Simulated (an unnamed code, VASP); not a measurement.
## One calculation of SnSe2S4, two programs

```
Se Sn S
1.0
    -9.77824    0.00000    0.00000
     0.00000   -5.05279    3.54945
     0.00000    5.05279    3.54945
Se Sn S
4 2 8
Direct
  0.00000 0.20747 0.20747
  0.50000 0.20747 0.20747
  0.75000 0.47938 0.85786
  0.25000 0.85786 0.47938
  0.75000 0.90394 0.45694
  0.25000 0.45694 0.90394
  0.94380 0.09856 0.64564
  0.05620 0.64564 0.09856
  0.55620 0.09856 0.64564
  0.44380 0.64564 0.09856
  0.75000 0.50920 0.38480
  0.25000 0.38480 0.50920
  0.75000 0.95220 0.09360
  0.25000 0.09360 0.95220
```

Alike in both runs: task single point; functional PBE; k mesh 4 × 6 × 6; occupations fermi-dirac, width 0.0775 eV; no spin polarisation.

|  | VASP | unnamed code |
| --- | --- | --- |
| version | VASP 6.6.1 | unnamed code |
| potentials or method | VASP PAW PBE potentials, release 64 (Se, Sn_d, S) | PAW plane waves |
| plane-wave cutoff (eV) | 500 | 420 |
| valence electrons in the cell | 100 | 140 |

```tsv
	VASP	unnamed code	unnamed code less VASP
pressure (GPa)	-0.2	0.0	+0.14
traceless stress, the component that is largest in VASP (GPa)	0.54	0.53	-0.008
rms of the force components (eV/Å)	0.654	0.669	+0.0145
```

Atom by atom the forces differ by 0.016 eV/Å (rms over components). With one functional, cell and mesh, what is left measures potentials, basis and numerics. VASP's potentials hold 100 valence electrons a cell and the unnamed code's 140, so a difference there can come from the potentials and not from the codes.
